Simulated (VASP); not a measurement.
Here is a VASP 6.6.1 calculation.

File INCAR:

```
SYSTEM = GdO
PREC = Accurate
ENCUT = 800
EDIFF = 1E-6
ISMEAR = -1
SIGMA = 0.05
LREAL = .FALSE.
LASPH = .TRUE.
NELM = 300
ALGO = All
ISIF = 2
LWAVE = .FALSE.
LCHARG = .FALSE.
GGA = PE
NBANDS = 19
GGA_COMPAT = .FALSE.
LMAXMIX = 6
ISEARCH = 1
KPAR = 4
```

KPOINTS

```
Automatic mesh
0
G
  9 9 9
  0 0 0
```

Contents of POSCAR:

```
GdO
1.0
    0.0000000000      2.7000000000      2.7000000000
    2.7000000000      0.0000000000      2.7000000000
    2.7000000000      2.7000000000      0.0000000000
Gd O
1 1
Direct
    0.0000000000      0.0000000000      0.0000000000
    0.2500000000      0.2500000000      0.2500000000
```

Potentials or basis: VASP PAW PBE potentials, release 64 (Gd, O).

The run is started by

```sh
$ cat potpaw_PBE.64/Gd/POTCAR potpaw_PBE.64/O/POTCAR > POTCAR
$ mpirun -np 4 vasp_std > vasp.out
```

Problem. Estimate the band gap on the k mesh.

Solution. Zero (bands 12 and 13 overlap by 0.04 eV).

Problem. Estimate the pressure.

Solution. -4.4 GPa.

Caveat: the cell stands under tension; spin-orbit coupling is left out, which moves the levels of the heavy elements; the run has no spin polarisation; semilocal functionals describe open f shells poorly, which spoils levels, moments and volumes. With open d or f shells a metallic result of PBE can be an artefact of self-interaction; +U or a hybrid may open a gap.

The PBE single point behind this (2 atoms in its input) took 47 s of wall time on 4 MPI ranks of AMD EPYC 9R45 (Zen 5). The host was shared, so the time is rough.
